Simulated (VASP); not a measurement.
# TiSi (zincblende type) (F-43m) in VASP: a series of runs

The runs below take TiSi (zincblende type) through single point, with PBE.

Program: VASP 6.6.1. These are calculated values, not measurements. Logs are shortened: lines on timing, memory, paths and dates and some standing lists are left out, and cuts for length are marked.

## 1. The cell of the first run

It takes space group F-43m (No. 216, cubic). The conventional cell has a = 5.839 Å, b = 5.839 Å, c = 5.839 Å, α = 90.00°, β = 90.00°, γ = 90.00°. Within 3.3 Å of Ti (site symmetry -43m) lie 4 Si at 2.53 Å. Si (site symmetry -43m) has 4 Ti at 2.53 Å within 3.3 Å.

## 2. Single point, PBE (24.88 Å³/atom)

Input file INCAR:

```
PREC = Accurate ; ENCUT = 500
EDIFF = 1E-6 ; ISMEAR = -1
SIGMA = 0.05 ; LREAL = False
LASPH = True ; NELM = 120
ALGO = Normal ; ISIF = 2
LWAVE = False ; LCHARG = False
GGA = PE ; NBANDS = 15
GGA_COMPAT = False
```

Input file KPOINTS:

```
regular mesh
0
Gamma
  12 12 12
```

Input file POSCAR:

```
TiSi
1.0
    0.0000000000      2.9193455293      2.9193455293
    2.9193455293      0.0000000000      2.9193455293
    2.9193455293      2.9193455293      0.0000000000
Ti Si
1 1
Direct
    0.0000000000      0.0000000000      0.0000000000
    0.2500000000      0.2500000000      0.2500000000
```

Potentials or basis: VASP PAW PBE potentials, release 64 (Ti_sv, Si).

Command:

```bash
$ cat potpaw_PBE.64/Ti_sv/POTCAR potpaw_PBE.64/Si/POTCAR > POTCAR
$ mpirun -np 1 vasp_std > vasp.out
```

OUTCAR:

```text
PREC = Accurate
   ENCUT = 500
   EDIFF = 1E-6
   ISMEAR = -1
   LREAL = False
   LASPH = True
   NELM = 120
   ISIF = 2
   GGA = PE

 ion  position               nearest neighbor table
   1  0.000  0.000  0.000-   2 2.53   2 2.53   2 2.53   2 2.53
   2  0.250  0.250  0.250-   1 2.53   1 2.53   1 2.53   1 2.53

  LATTYP: Found a face centered cubic cell.
 ALAT       =     5.8386910586

  Lattice vectors:

 A1 = (   0.0000000000,   2.9193455293,   2.9193455293)
 A2 = (   2.9193455293,   0.0000000000,   2.9193455293)
 A3 = (   2.9193455293,   2.9193455293,   0.0000000000)

Analysis of symmetry for initial positions (statically):
=====================================================================
 Subroutine PRICEL returns:
 Original cell was already a primitive cell.

 Routine SETGRP: Setting up the symmetry group for a
 face centered cubic supercell.

 Subroutine GETGRP returns: Found 24 space group operations
 (whereof 24 operations were pure point group operations)
 out of a pool of 48 trial point group operations.

The static configuration has the point symmetry T_d .

Analysis of symmetry for dynamics (positions and initial velocities):
=====================================================================
 Subroutine PRICEL returns:
 Original cell was already a primitive cell.

 Routine SETGRP: Setting up the symmetry group for a
 face centered cubic supercell.

 Subroutine GETGRP returns: Found 24 space group operations
 (whereof 24 operations were pure point group operations)
 out of a pool of 48 trial point group operations.

The dynamic configuration has the point symmetry T_d .

 Subroutine INISYM returns: Found 24 space group operations
 (whereof 24 operations are pure point group operations),
 and found     1 'primitive' translations

----------------------------------------------------------------------------------------

                                     Primitive cell

  volume of cell :      49.7607

  direct lattice vectors                    reciprocal lattice vectors
     0.000000000  2.919345529  2.919345529    -0.171271264  0.171271264  0.171271264
     2.919345529  0.000000000  2.919345529     0.171271264 -0.171271264  0.171271264
     2.919345529  2.919345529  0.000000000     0.171271264  0.171271264 -0.171271264

  length of vectors
     4.128578041  4.128578041  4.128578041     0.296650532  0.296650532  0.296650532

  position of ions in fractional coordinates (direct lattice)
     0.000000000  0.000000000  0.000000000
     0.250000000  0.250000000  0.250000000

  ion indices of the primitive-cell ions
   primitive index   ion index
                 1           1
                 2           2

----------------------------------------------------------------------------------------

 KPOINTS: regular mesh

Automatic generation of k-mesh.
 Grid dimensions read from file:
 generate k-points for:   12   12   12

 Generating k-lattice:

  Cartesian coordinates                     Fractional coordinates (reciprocal lattice)
    -0.014272605  0.014272605  0.014272605     0.083333333  0.000000000  0.000000000
     0.014272605 -0.014272605  0.014272605     0.000000000  0.083333333  0.000000000
     0.014272605  0.014272605 -0.014272605     0.000000000  0.000000000  0.083333333

  Length of vectors
     0.024720878  0.024720878  0.024720878

  Shift w.r.t. Gamma in fractional coordinates (k-lattice)
     0.000000000  0.000000000  0.000000000

 Subroutine IBZKPT returns following result:
 ===========================================

 Found     72 irreducible k-points:

 Following reciprocal coordinates:
            Coordinates               Weight
  0.000000  0.000000  0.000000      1.000000
  0.083333  0.000000  0.000000      8.000000
  0.166667  0.000000  0.000000      8.000000
  0.250000  0.000000  0.000000      8.000000
  0.333333  0.000000  0.000000      8.000000
  0.416667  0.000000  0.000000      8.000000
[... 16 lines left out ...]
  0.500000  0.166667  0.000000     24.000000
 -0.416667  0.166667  0.000000     24.000000
 [... further k-points ...]
   k-points           NKPTS =     72   k-points in BZ     NKDIM =     72   number of bands    NBANDS=     15
   number of dos      NEDOS =    301   number of ions     NIONS =      2
   total plane-waves  NPLWV =  27000
   dimension x,y,z NGX =    30 NGY =   30 NGZ =   30
   dimension x,y,z NGXF=    60 NGYF=   60 NGZF=   60
   ions per type =               1   1
   NGX,Y,Z   is equivalent  to a cutoff of  12.08, 12.08, 12.08 a.u.
   NGXF,Y,Z  is equivalent  to a cutoff of  24.16, 24.16, 24.16 a.u.
 SYSTEM =  unknown system
   PREC   = accura    normal or accurate (medium, high low for compatibility)
   ISTART =      0    job   : 0-new  1-cont  2-samecut
   ICHARG =      2    charge: 1-file 2-atom 10-const
   ISPIN  =      1    spin polarized calculation?
   LNONCOLLINEAR =      F non collinear calculations
   LSORBIT =      F    spin-orbit coupling
   LASPH  =      T    aspherical Exc in radial PAW
   ENCUT  =  500.0 eV  36.75 Ry    6.06 a.u.   7.53  7.53  7.53*2*pi/ulx,y,z
   NELM   =    120;   NELMIN=  2; NELMDL= -5     # of ELM steps
   EDIFF  = 0.1E-05   stopping-criterion for ELM
   LREAL  =      F    real-space projection
   EDIFFG = 0.1E-04   stopping-criterion for IOM
   NSW    =      0    number of steps for IOM
   IBRION =     -1    ionic relax: 0-MD 1-quasi-New 2-CG
   NFREE  =      0    steps in history (QN), initial steepest desc. (CG)
   ISIF   =      2    stress and relaxation
   ISYM   =      2    0-nonsym 1-usesym 2-fastsym
   POTIM  = 0.5000    time-step for ionic-motion
   TEBEG  =    0.0;   TEEND  =   0.0 temperature during run
   PSTRESS=    0.0 pullay stress
   NELECT =      16.0000    total number of electrons
   NUPDOWN=      -1.0000    fix difference up-down
   EMIN   =  10.00;   EMAX   =-10.00  energy-range for DOS
   EFERMI =   0.00;   METHOD = LEGACY
   ISMEAR =    -1;   SIGMA  =   0.05  broadening in eV -4-tet -1-fermi 0-gaus
   EFERMI_NEDOS =   21; number of points for ismear=-14 and -15
   IALGO  =     38    algorithm
   IMIX   =      4    mixing-type and parameters
     AMIX     =   0.40;   BMIX     =  1.00
     AMIX_MAG =   1.60;   BMIX_MAG =  1.00
  volume/ion in A,a.u.               =      24.88       167.90
  Fermi-wavevector in a.u.,A,eV,Ry     =   1.121552  2.119426 17.114474  1.257878
  Thomas-Fermi vector in A             =   2.258206
   LORBIT       =      0    0 simple, 1 ext, 2 COOP (PROOUT), +10 PAW based schemes
   GGA     = PE    functional components
   LHFCALC =     F    Hartree Fock is set to
   AEXX    =    0.0000 exact exchange contribution
   IVDW    =     0    specifies the selected vdW correction
   LEPSILON=     F    determine dielectric tensor
   LRPA    =     F    only Hartree local field effects (RPA)
 non-spin polarized calculation
  energy-cutoff  :      500.00
  volume of cell :       49.76
 maximum number of plane-waves:      1283
   NGX = 15   NGY = 15   NGZ = 15

 number of electron      16.0000002 magnetization

 Free energy of the ion-electron system (eV)
  ---------------------------------------------------
  ext. energy  EPLUGINS =         0.00000000
  ---------------------------------------------------
  free energy    TOTEN  =       -12.05211099 eV

  energy without entropy =      -12.04872025  energy(sigma->0) =      -12.05041562

 E-fermi :   3.7998     XC(G=0):  -9.1009

 val. band max:        3.7143875775   @ k =   0.5000   0.5000   0.0000
 cond. band min:       3.9148899286   @ k =   0.5000   0.5000   0.0000
 fundamental gap:      0.2005023510
 Fermi energy:         3.7997784437

 k-point     1 :       0.0000    0.0000    0.0000
  band No.  band energies     occupation
      1     -53.2271      2.00000
      2     -29.4685      2.00000
      3     -29.4685      2.00000
      4     -29.4685      2.00000
      5      -4.0489      2.00000
      6       2.8188      2.00000
      7       2.8188      2.00000
      8       2.8188      2.00000
      9       4.7968      0.00000
     10       4.7968      0.00000
     11       9.2413      0.00000
     12       9.7121      0.00000
     13       9.7121      0.00000
     14       9.7121      0.00000
     15      11.1975      0.00000

 k-point     2 :       0.0833    0.0000    0.0000
  band No.  band energies     occupation
      1     -53.2271      2.00000
      2     -29.4697      2.00000
      3     -29.4687      2.00000
      4     -29.4687      2.00000
      5      -3.9771      2.00000
      6       2.7218      2.00000
      7       2.8447      2.00000
      8       2.8447      2.00000
      9       4.7808      0.00000
     10       4.7808      0.00000
     11       8.8039      0.00000
     12       9.5421      0.00000
     13       9.5421      0.00000
     14       9.7343      0.00000
     15      11.3917      0.00000

 k-point     3 :       0.1667    0.0000    0.0000
  band No.  band energies     occupation
      1     -53.2269      2.00000
      2     -29.4730      2.00000
      3     -29.4692      2.00000
      4     -29.4692      2.00000
      5      -3.7695      2.00000
      6       2.4618      2.00000
      7       2.9113      2.00000
      8       2.9113      2.00000
      9       4.7531      0.00000
     10       4.7531      0.00000
     11       7.8047      0.00000
     12       9.1666      0.00000
     13       9.1666      0.00000
     14       9.9662      0.00000
     15      11.7738      0.00000
[... 343 lines left out ...]
 k-point    23 :       0.5000    0.1667    0.0000
  band No.  band energies     occupation
      1     -53.2260      2.00000
      2     -29.4849      2.00000
      3     -29.4739      2.00000
      4     -29.4723      2.00000
      5      -2.5339      2.00000
      6       1.5147      2.00000
      7       2.8523      2.00000
      8       3.2039      1.99999
      9       4.7210      0.00000
     10       5.0337      0.00000
     11       5.1785      0.00000
     12       7.1765      0.00000
     13       7.2809      0.00000
     14      10.2996      0.00000
     15      12.0980      0.00000

 k-point    24 :      -0.4167    0.1667    0.0000
  band No.  band energies     occupation
      1     -53.2260      2.00000
      2     -29.4850      2.00000
      3     -29.4745      2.00000
      4     -29.4720      2.00000
      5      -2.4979      2.00000
      6       1.5184      2.00000
      7       2.7754      2.00000
      8       3.2145      1.99998
      9       4.7749      0.00000
     10       4.8877      0.00000
     11       5.2716      0.00000
     12       6.8882      0.00000
     13       7.5464      0.00000
     14      10.3305      0.00000
     15      12.1312      0.00000

 [... further k-points ...]

------------------------ aborting loop because EDIFF is reached ----------------------------------------

  FORCE on cell =-STRESS in cart. coord.  units (eV):
  Direction    XX          YY          ZZ          XY          YZ          ZX
  --------------------------------------------------------------------------------------
  -------------------------------------------------------------------------------------
  Total       -0.4399840     -0.4399840     -0.4399840      0.0000000      0.0000000     -0.0000000
  in kB      -14.1664470    -14.1664470    -14.1664470      0.0000000      0.0000000     -0.0000000
  external PRESSURE =     -14.1664470 kB  Pullay stress =       0.0000000 kB

 VOLUME and BASIS-vectors are now :
 -----------------------------------------------------------------------------
  energy-cutoff  :      500.00
  volume of cell :       49.76
      direct lattice vectors                 reciprocal lattice vectors
     0.000000000  2.919345529  2.919345529    -0.171271264  0.171271264  0.171271264
     2.919345529  0.000000000  2.919345529     0.171271264 -0.171271264  0.171271264
     2.919345529  2.919345529  0.000000000     0.171271264  0.171271264 -0.171271264

 POSITION                                       TOTAL-FORCE (eV/Angst)
 -----------------------------------------------------------------------------------
      0.00000      0.00000      0.00000         0.000000      0.000000      0.000000
      1.45967      1.45967      1.45967        -0.000000     -0.000000     -0.000000
 -----------------------------------------------------------------------------------
    total drift:                                0.000000      0.000000      0.000000

  FREE ENERGIE OF THE ION-ELECTRON SYSTEM (eV)
  ---------------------------------------------------
  free  energy   TOTEN  =       -12.0521109920 eV

  energy  without entropy=      -12.0487202503  energy(sigma->0) =      -12.05041562
```

Wall time 47 s (1 thread of Intel Xeon (Emerald Rapids), shared host); peak memory 0.2 GiB.

What came out:

- Free energy: -12.0521 eV
- Pressure: -1.4 GPa
- Band gap on the k mesh: 0.20 eV

Levels at points of the mesh, in eV from the valence-band top:
| k point | band 5 | band 6 | band 7 | band 8 | band 9 | band 10 | band 11 | band 12 |
| --- | --- | --- | --- | --- | --- | --- | --- | --- |
| (0.00, 0.00, 0.00) | -7.76 | -0.90 | -0.90 | -0.90 | 1.08 | 1.08 | 5.53 | 6.00 |
| (0.50, 0.00, 0.00) | -6.35 | -2.45 | -0.64 | -0.64 | 1.30 | 1.30 | 1.46 | 4.05 |
| (0.50, 0.50, 0.00) | -5.84 | -2.50 | 0.00 | 0.00 | 0.20 | 1.58 | 1.61 | 2.09 |

## 3. Single point, PBE (25.49 Å³/atom)

This run uses another cell than the first one, of 25.49 Å³/atom.

Input file INCAR:

```
PREC = Accurate
ENCUT = 500
EDIFF = 1E-6
ISMEAR = -1
SIGMA = 0.05
LREAL = F
LASPH = T
NELM = 120
ALGO = Normal
ISIF = 2
LWAVE = F
LCHARG = F
GGA = PE
NBANDS = 15
GGA_COMPAT = F
```

KPOINTS is that of step 2.

Input file POSCAR:

```
TiSi
1.0
    0.0000000000      2.9428896552      2.9428896552
    2.9428896552      0.0000000000      2.9428896552
    2.9428896552      2.9428896552      0.0000000000
Ti Si
1 1
Direct
    0.0000000000      0.0000000000      0.0000000000
    0.2500000000      0.2500000000      0.2500000000
```

Potentials or basis: VASP PAW PBE potentials, release 64 (Ti_sv, Si).

Command:

```bash
$ cat potpaw_PBE.64/Ti_sv/POTCAR potpaw_PBE.64/Si/POTCAR > POTCAR
$ mpirun -np 1 vasp_std > vasp.out
```

Wall time 43 s (1 thread of Intel Xeon 8481C, shared host); peak memory 0.2 GiB.

The run converged. Its results:

```yaml
Free_energy: -12.0365 eV
Pressure: -2.7 GPa
Band_gap_on_the_k_mesh: 0.23 eV
```

Levels at points of the mesh, in eV from the valence-band top:
```csv
k point,band 4,band 5,band 6,band 7,band 8,band 9,band 10,band 11,band 12,band 13
"(0.00, 0.00, 0.00)",-33.22,-7.67,-0.86,-0.86,-0.86,1.07,1.07,5.39,5.86,5.86
"(0.50, 0.00, 0.00)",-33.22,-6.30,-2.38,-0.61,-0.61,1.28,1.28,1.43,3.97,3.97
"(0.50, 0.50, 0.00)",-33.22,-5.81,-2.43,0.00,0.00,0.24,1.55,1.57,2.06,2.06
```
